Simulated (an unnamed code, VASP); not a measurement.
## Nb in VASP and in the unnamed code

Contents of INCAR:

```
PREC     = Accurate       # precision mode
ENCUT    = 520            # plane-wave cutoff, eV
EDIFF    = 1E-8           # SCF threshold, eV
ISMEAR   = -1             # smearing method
SIGMA    = 0.08           # smearing width, eV
LREAL    = False          # projectors in reciprocal space
LASPH    = True           # aspherical terms in the spheres
NELM     = 100            # most SCF steps
ALGO     = Normal         # electronic algorithm
ISIF     = 2              # what is computed and relaxed
LWAVE    = False          # write WAVECAR
LCHARG   = False          # write CHGCAR
GGA      = PE             # functional
LEFG     = True         
NBANDS   = 20             # bands
```

The input KPOINTS:

```
regular mesh
0
Gamma
  11 11 11
```

Contents of POSCAR:

```
Nb
1.0
    0.0000000000      3.0142402004      3.0142402004
    3.0142402004      0.0000000000      3.0142402004
    3.0142402004      3.0142402004      0.0000000000
Nb
2
Direct
    0.0000000000      0.0000000000      0.0000000000
    0.2500000000      0.2500000000      0.2500000000
```

Input for the unnamed code:

```yaml
crystal:
  lattice:
    - [0.0, 3.0142402004, 3.0142402004]
    - [3.0142402004, 0.0, 3.0142402004]
    - [3.0142402004, 3.0142402004, 0.0]
  atoms:
    - { symbol: Nb, position: [0.0, 0.0, 0.0] }
    - { symbol: Nb, position: [0.25, 0.25, 0.25] }
kpoints:
  mp_grid: { grid: [11, 11, 11] }
scf:
  occupations: { method: fermi_dirac, width: 0.08 }
hamiltonian:
  xc: pbe
  pseudopotentials: { kind: paw }
output:
  forces: true
  stress: true
  eigenvalues: true
  efg: { contact_densities: true }
```

Change from the starting cell: volume scaled by 1.06, PAW files.

Alike in both runs: task electric field gradients; functional PBE; k mesh 11 × 11 × 11; occupations fermi-dirac, width 0.08 eV; no spin polarisation.

|  | VASP | unnamed code |
| --- | --- | --- |
| version | VASP 6.6.1 | unnamed code |
| potentials or method | VASP PAW PBE potentials, release 64 (Nb_sv) | PAW with the unnamed code's default frozen-core files, scalar-relativistic |
| plane-wave cutoff (eV) | 520 | 420 |
| valence electrons in the cell | 26 | 26 |

|  | VASP | unnamed code | unnamed code less VASP |
| --- | --- | --- | --- |
| pressure (GPa) | -3.5 | -3.4 | +0.03 |
